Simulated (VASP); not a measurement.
# Nb2PdSe4 (Pmma) in VASP: relaxation of cell and atoms with PBE

Aim: the relaxation of cell and atoms of Nb2PdSe4 with PBE.

Program: VASP 6.6.1. These are calculated values, not measurements. Logs are shortened: lines on timing, memory, paths and dates and some standing lists are left out, and cuts for length are marked.

### Step 1. The cell of the first run

The structure is orthorhombic, space group Pmma (No. 51). The conventional cell has a = 13.980 Å, b = 3.550 Å, c = 6.150 Å, α = 90.00°, β = 90.00°, γ = 90.00°. Nb (site symmetry mm2) has 6 Se at 2.65 Å and 2 Pd at 3.50 Å and 6 Nb at 3.55 Å within 3.6 Å. Nb (site symmetry mm2) has 6 Se at 2.65 Å and 6 Nb at 3.55 Å within 3.6 Å. Within 3.6 Å of Pd (site symmetry 2/m) lie 6 Se at 2.74 Å and 2 Nb at 3.49 to 3.50 Å and 2 Pd at 3.55 Å. Within 3.6 Å of Se (site symmetry m) lie 3 Nb at 2.65 Å and 1 Pd at 2.74 Å and 7 Se at 3.36 to 3.55 Å. Se (site symmetry m) has 3 Nb at 2.65 Å and 2 Pd at 2.74 Å and 7 Se at 3.36 to 3.55 Å within 3.6 Å.

### Step 2. Relaxation of cell and atoms, PBE

Contents of INCAR:

```
PREC = Accurate ; ENCUT = 600
EDIFF = 1E-6 ; ISMEAR = 0
SIGMA = 0.15 ; LREAL = F
LASPH = T ; NELM = 100
ALGO = Normal ; ISIF = 3
LWAVE = F ; LCHARG = F
GGA = PE ; IBRION = 2
NSW = 36 ; EDIFFG = -0.08
```

Contents of KPOINTS:

```
regular mesh
0
Gamma
  1 3 2
```

Contents of POSCAR:

```
Nb2PdSe4
1.0
   13.9800000000      0.0000000000      0.0000000000
    0.0000000000      3.5500000000      0.0000000000
    0.0000000000      0.0000000000      6.1500000000
Nb Pd Se
4 2 8
Direct
    0.2500000000      0.0000000000      0.0000000000
    0.2500000000      0.5000000000      0.5000000000
    0.7500000000      0.0000000000      0.0000000000
    0.7500000000      0.5000000000      0.5000000000
    0.5000000000      0.0000000000      0.0000000000
    0.0000000000      0.0000000000      0.0000000000
    0.1300000000      0.0000000000      0.3333000000
    0.3700000000      0.0000000000      0.3333000000
    0.3700000000      0.5000000000      0.8333000000
    0.1300000000      0.5000000000      0.8333000000
    0.6300000000      0.0000000000      0.6667000000
    0.8700000000      0.0000000000      0.6667000000
    0.6300000000      0.5000000000      0.1667000000
    0.8700000000      0.5000000000      0.1667000000
```

Potentials or basis: VASP PAW PBE potentials, release 64 (Nb_sv, Pd, Se).

Command:

```console
$ cat potpaw_PBE.64/Nb_sv/POTCAR potpaw_PBE.64/Pd/POTCAR potpaw_PBE.64/Se/POTCAR > POTCAR
$ mpirun -np 1 vasp_std > vasp.out
```

OUTCAR:

```text
PREC = Accurate
   ENCUT = 600
   EDIFF = 1E-6
   ISMEAR = 0
   LREAL = F
   LASPH = T
   NELM = 100
   ISIF = 3
   GGA = PE
   IBRION = 2
   NSW = 36
   EDIFFG = -0.08

 ion  position               nearest neighbor table
   1  0.250  0.000  0.000-   7 2.65   8 2.65   9 2.65  10 2.65   9 2.65  10 2.65
   2  0.250  0.500  0.500-   9 2.65  10 2.65   7 2.65   8 2.65   7 2.65   8 2.65
   3  0.750  0.000  0.000-  11 2.65  12 2.65  13 2.65  14 2.65  13 2.65  14 2.65
   4  0.750  0.500  0.500-  13 2.65  14 2.65  11 2.65  12 2.65  11 2.65  12 2.65
   5  0.500  0.000  0.000-   8 2.74  11 2.74   9 2.74  13 2.74   9 2.74  13 2.74
   6  0.000  0.000  0.000-   7 2.74  12 2.74  10 2.74  14 2.74  10 2.74  14 2.74
   7  0.130  0.000  0.333-   1 2.65   2 2.65   2 2.65   6 2.74
   8  0.370  0.000  0.333-   1 2.65   2 2.65   2 2.65   5 2.74
   9  0.370  0.500  0.833-   2 2.65   1 2.65   1 2.65   5 2.74   5 2.74
  10  0.130  0.500  0.833-   2 2.65   1 2.65   1 2.65   6 2.74   6 2.74
  11  0.630  0.000  0.667-   3 2.65   4 2.65   4 2.65   5 2.74
  12  0.870  0.000  0.667-   3 2.65   4 2.65   4 2.65   6 2.74
  13  0.630  0.500  0.167-   4 2.65   3 2.65   3 2.65   5 2.74   5 2.74
  14  0.870  0.500  0.167-   4 2.65   3 2.65   3 2.65   6 2.74   6 2.74

  LATTYP: Found a simple orthorhombic cell.
 ALAT       =     3.5500000000
 B/A-ratio  =     1.7323943662
 C/A-ratio  =     3.9380281690

  Lattice vectors:

 A1 = (   0.0000000000,   3.5500000000,   0.0000000000)
 A2 = (   0.0000000000,   0.0000000000,   6.1500000000)
 A3 = (  13.9800000000,   0.0000000000,   0.0000000000)

Analysis of symmetry for initial positions (statically):
=====================================================================
 Subroutine PRICEL returns:
 Original cell was already a primitive cell.

 Routine SETGRP: Setting up the symmetry group for a
 simple orthorhombic supercell.

 Subroutine GETGRP returns: Found  8 space group operations
 (whereof  4 operations were pure point group operations)
 out of a pool of  8 trial point group operations.

The static configuration has the point symmetry C_2h.
 The point group associated with its full space group is D_2h.

Analysis of symmetry for dynamics (positions and initial velocities):
=====================================================================
 Subroutine PRICEL returns:
 Original cell was already a primitive cell.

 Routine SETGRP: Setting up the symmetry group for a
 simple orthorhombic supercell.

 Subroutine GETGRP returns: Found  8 space group operations
 (whereof  4 operations were pure point group operations)
 out of a pool of  8 trial point group operations.

The dynamic configuration has the point symmetry C_2h.
 The point group associated with its full space group is D_2h.

 Subroutine INISYM returns: Found  8 space group operations
 (whereof  4 operations are pure point group operations),
 and found     1 'primitive' translations

----------------------------------------------------------------------------------------

                                     Primitive cell

  volume of cell :     305.2183

  direct lattice vectors                    reciprocal lattice vectors
    13.980000000  0.000000000  0.000000000     0.071530758  0.000000000  0.000000000
     0.000000000  3.550000000  0.000000000     0.000000000  0.281690141  0.000000000
     0.000000000  0.000000000  6.150000000     0.000000000  0.000000000  0.162601626

  length of vectors
    13.980000000  3.550000000  6.150000000     0.071530758  0.281690141  0.162601626

  position of ions in fractional coordinates (direct lattice)
     0.250000000  0.000000000  0.000000000
     0.250000000  0.500000000  0.500000000
     0.750000000  0.000000000  0.000000000
     0.750000000  0.500000000  0.500000000
     0.500000000  0.000000000  0.000000000
     0.000000000  0.000000000  0.000000000
     0.130000000  0.000000000  0.333300000
     0.370000000  0.000000000  0.333300000
     0.370000000  0.500000000  0.833300000
     0.130000000  0.500000000  0.833300000
     0.630000000  0.000000000  0.666700000
     0.870000000  0.000000000  0.666700000
     0.630000000  0.500000000  0.166700000
     0.870000000  0.500000000  0.166700000

  ion indices of the primitive-cell ions
   primitive index   ion index
                 1           1
                 2           2
                 3           3
                 4           4
                 5           5
                 6           6
                 7           7
                 8           8
                 9           9
                10          10
                11          11
                12          12
                13          13
                14          14

----------------------------------------------------------------------------------------

 KPOINTS: regular mesh

Automatic generation of k-mesh.
 Grid dimensions read from file:
 generate k-points for:    1    3    2

 Generating k-lattice:

  Cartesian coordinates                     Fractional coordinates (reciprocal lattice)
     0.071530758  0.000000000  0.000000000     1.000000000  0.000000000  0.000000000
     0.000000000  0.093896714  0.000000000     0.000000000  0.333333333  0.000000000
     0.000000000  0.000000000  0.081300813     0.000000000  0.000000000  0.500000000

  Length of vectors
     0.071530758  0.093896714  0.081300813

  Shift w.r.t. Gamma in fractional coordinates (k-lattice)
     0.000000000  0.000000000  0.000000000

 Subroutine IBZKPT returns following result:
 ===========================================

 Found      4 irreducible k-points:

 Following reciprocal coordinates:
            Coordinates               Weight
  0.000000  0.000000  0.000000      1.000000
  0.000000  0.333333  0.000000      2.000000
  0.000000  0.000000  0.500000      1.000000
  0.000000  0.333333  0.500000      2.000000
   k-points           NKPTS =      4   k-points in BZ     NKDIM =      4   number of bands    NBANDS=     72
   number of dos      NEDOS =    301   number of ions     NIONS =     14
   total plane-waves  NPLWV = 156800
   dimension x,y,z NGX =   112 NGY =   28 NGZ =   50
   dimension x,y,z NGXF=   224 NGYF=   56 NGZF=  100
   ions per type =               4   2   8
   NGX,Y,Z   is equivalent  to a cutoff of  13.32, 13.11, 13.52 a.u.
   NGXF,Y,Z  is equivalent  to a cutoff of  26.64, 26.22, 27.03 a.u.
 SYSTEM =  unknown system
   PREC   = accura    normal or accurate (medium, high low for compatibility)
   ISTART =      0    job   : 0-new  1-cont  2-samecut
   ICHARG =      2    charge: 1-file 2-atom 10-const
   ISPIN  =      1    spin polarized calculation?
   LNONCOLLINEAR =      F non collinear calculations
   LSORBIT =      F    spin-orbit coupling
   LASPH  =      T    aspherical Exc in radial PAW
   ENCUT  =  600.0 eV  44.10 Ry    6.64 a.u.  27.92  7.09 12.28*2*pi/ulx,y,z
   NELM   =    100;   NELMIN=  2; NELMDL= -5     # of ELM steps
   EDIFF  = 0.1E-05   stopping-criterion for ELM
   LREAL  =      F    real-space projection
   EDIFFG = -.8E-01   stopping-criterion for IOM
   NSW    =     36    number of steps for IOM
   IBRION =      2    ionic relax: 0-MD 1-quasi-New 2-CG
   NFREE  =      1    steps in history (QN), initial steepest desc. (CG)
   ISIF   =      3    stress and relaxation
   ISYM   =      2    0-nonsym 1-usesym 2-fastsym
   POTIM  = 0.5000    time-step for ionic-motion
   TEBEG  =    0.0;   TEEND  =   0.0 temperature during run
   PSTRESS=    0.0 pullay stress
   NELECT =     120.0000    total number of electrons
   NUPDOWN=      -1.0000    fix difference up-down
   EMIN   =  10.00;   EMAX   =-10.00  energy-range for DOS
   EFERMI =   0.00;   METHOD = LEGACY
   ISMEAR =     0;   SIGMA  =   0.15  broadening in eV -4-tet -1-fermi 0-gaus
   EFERMI_NEDOS =   21; number of points for ismear=-14 and -15
   IALGO  =     38    algorithm
   IMIX   =      4    mixing-type and parameters
     AMIX     =   0.40;   BMIX     =  1.00
     AMIX_MAG =   1.60;   BMIX_MAG =  1.00
  volume/ion in A,a.u.               =      21.80       147.12
  Fermi-wavevector in a.u.,A,eV,Ry     =   1.199311  2.266369 19.569887  1.438346
  Thomas-Fermi vector in A             =   2.335177
   LORBIT       =      0    0 simple, 1 ext, 2 COOP (PROOUT), +10 PAW based schemes
   GGA     = PE    functional components
   LHFCALC =     F    Hartree Fock is set to
   AEXX    =    0.0000 exact exchange contribution
   IVDW    =     0    specifies the selected vdW correction
   LEPSILON=     F    determine dielectric tensor
   LRPA    =     F    only Hartree local field effects (RPA)
 conjugate gradient relaxation of ions
 non-spin polarized calculation
 Gauss-broadening in eV      SIGMA  =   0.15
  energy-cutoff  :      600.00
  volume of cell :      305.22
 maximum number of plane-waves:     10196
 NGX is ok and might be reduce to   112
   NGX = 55   NGY = 15   NGZ = 25

--------------------------------------- Ionic step        1  -------------------------------------------

 number of electron     119.9999996 magnetization

 Free energy of the ion-electron system (eV)
  ---------------------------------------------------
  ext. energy  EPLUGINS =         0.00000000
  ---------------------------------------------------
  free energy    TOTEN  =       -89.03741656 eV

  energy without entropy =      -88.92878290  energy(sigma->0) =      -88.98309973

------------------------ aborting loop because EDIFF is reached ----------------------------------------

  FORCE on cell =-STRESS in cart. coord.  units (eV):
  Direction    XX          YY          ZZ          XY          YZ          ZX
  --------------------------------------------------------------------------------------
  -------------------------------------------------------------------------------------
  Total      -10.4825767     -5.4028630     -5.9246900      0.0000000      0.0000000      0.0000000
  in kB      -55.0260062    -28.3611539    -31.1003713      0.0000000      0.0000000      0.0000000
  external PRESSURE =     -38.1625105 kB  Pullay stress =       0.0000000 kB
[... 125 lines left out ...]
  FREE ENERGIE OF THE ION-ELECTRON SYSTEM (eV)
  ---------------------------------------------------
  free  energy   TOTEN  =       -89.2488863138 eV

  energy  without entropy=      -89.1486447692  energy(sigma->0) =      -89.19876554

[... ionic steps 4 to 9 ...]

--------------------------------------- Ionic step       10  -------------------------------------------

 number of electron     120.0000003 magnetization

------------------------ aborting loop because EDIFF is reached ----------------------------------------
[... 91 lines left out ...]
--------------------------------------- Ionic step       12  -------------------------------------------

 number of electron     120.0000001 magnetization

 Free energy of the ion-electron system (eV)
  ---------------------------------------------------
  ext. energy  EPLUGINS =         0.00000000
  ---------------------------------------------------
  free energy    TOTEN  =       -89.61503825 eV

  energy without entropy =      -89.55174985  energy(sigma->0) =      -89.58339405

 E-fermi :   7.0322     XC(G=0): -10.7501

 val. band max:        6.9719785968   @ k =   0.0000   0.3333   0.5000
 cond. band min:       7.2028651212   @ k =   0.0000   0.3333   0.0000
 fundamental gap:      0.2308865244
 Fermi energy:         7.0322200105

 k-point     1 :       0.0000    0.0000    0.0000
  band No.  band energies     occupation
      1     -48.5279      2.00000
      2     -48.5279      2.00000
      3     -48.4296      2.00000
      4     -48.4296      2.00000
      5     -24.7059      2.00000
      6     -24.7059      2.00000
[... 330 lines left out ...]
  FREE ENERGIE OF THE ION-ELECTRON SYSTEM (eV)
  ---------------------------------------------------
  free  energy   TOTEN  =       -89.6150382451 eV

  energy  without entropy=      -89.5517498517  energy(sigma->0) =      -89.58339405

 reached required accuracy - stopping structural energy minimisation
```

It took 42 min on 1 thread of Intel Xeon 8259CL, shared host; peak memory 0.48 GiB.

Results:

| Quantity | Value |
| --- | --- |
| Free energy | -89.6150 eV |
| Relaxed volume | 20.36 Å³/atom |
| Relaxed cell | a = 13.090 Å, b = 3.551 Å, c = 6.132 Å, α = 90.00°, β = 90.00°, γ = 90.00° |
| Space group after relaxing (to 0.1 Å) | Pmma (No. 51) |
| Energy gained by relaxing | 41.3 meV/atom |
| Ionic steps | 12 |
| Pressure after relaxing | 0.0 GPa |
| Largest force after relaxing | 0.078 eV/Å |
| Band gap on the k mesh | zero (bands 60 and 61 overlap by 0.37 eV) |

Forces in eV/Å, atoms in the order of the input:
```
Nb   0.000  0.000  0.078
Nb   0.000  0.000  0.033
Nb   0.000  0.000 -0.078
Nb   0.000  0.000 -0.033
Pd   0.000  0.000  0.000
Pd   0.000  0.000  0.000
Se   0.004  0.000  0.037
Se  -0.004  0.000  0.037
Se  -0.009  0.000  0.043
Se   0.009  0.000  0.043
Se   0.004  0.000 -0.037
Se  -0.004  0.000 -0.037
Se   0.009  0.000 -0.043
Se  -0.009  0.000 -0.043
```

Stress tensor (GPa, compression positive):
```
 0.10  0.00  0.00
 0.00  0.12  0.00
 0.00  0.00 -0.09
```

Step by step:
```
step  energy change (eV)  largest force (eV/Å)  pressure (GPa)  volume (Å³)
   1              0.0000                0.9078           -3.82       305.22
   2             -0.0887                1.1796            4.66       282.82
   3             -0.2115                0.6861            0.68       292.14
   4             -0.3558                0.5939            0.52       290.43
   5             -0.4630                0.6774            0.50       287.29
   6             -0.5363                0.2324           -1.37       289.02
   7             -0.5379                0.2857           -1.15       288.80
   8             -0.5560                0.1771            1.13       282.38
   9             -0.5657                0.0792            0.26       284.73
  10             -0.5743                0.1380            0.00       285.15
  11             -0.5746                0.1649           -0.06       285.25
  12             -0.5776                0.0777            0.04       285.03
```

Final structure:
```xyz
14
Lattice="13.0900 0.0000 0.0000 0.0000 3.5507 0.0000 0.0000 0.0000 6.1325" Properties=species:S:1:pos:R:3 pbc="T T T"
Nb    3.2725    0.0000    0.0968
Nb    3.2725    1.7754    2.9513
Nb    9.8175    0.0000    6.0357
Nb    9.8175    1.7754    3.1812
Pd    6.5450    0.0000    0.0000
Pd   13.0900    0.0000    0.0000
Se    1.5687    0.0000    2.1074
Se    4.9763    0.0000    2.1074
Se    4.8521    1.7754    5.0937
Se    1.6929    1.7754    5.0937
Se    8.1137    0.0000    4.0251
Se   11.5212    0.0000    4.0251
Se    8.2379    1.7754    1.0388
Se   11.3971    1.7754    1.0388
```

Levels at points of the mesh, in eV from the Fermi level:
| k point | band 55 | band 56 | band 57 | band 58 | band 59 | band 60 | band 61 | band 62 | band 63 | band 64 |
| --- | --- | --- | --- | --- | --- | --- | --- | --- | --- | --- |
| (0.00, 0.00, 0.00) | -1.20 | -1.00 | -0.93 | -0.83 | -0.39 | 0.30 | 0.33 | 0.38 | 1.79 | 1.79 |
| (0.00, 0.00, 0.50) | -1.18 | -1.11 | -1.02 | -0.87 | -0.66 | -0.15 | 0.34 | 0.40 | 1.00 | 1.38 |

Caveat: the k points lie up to 0.59 Å⁻¹ apart in the final cell; the relaxation stopped at a loose force limit of 0.08 eV/Å, so its end isn't a converged minimum.

The gap in the log of VASP goes by the Fermi energy; the results here count the filled bands.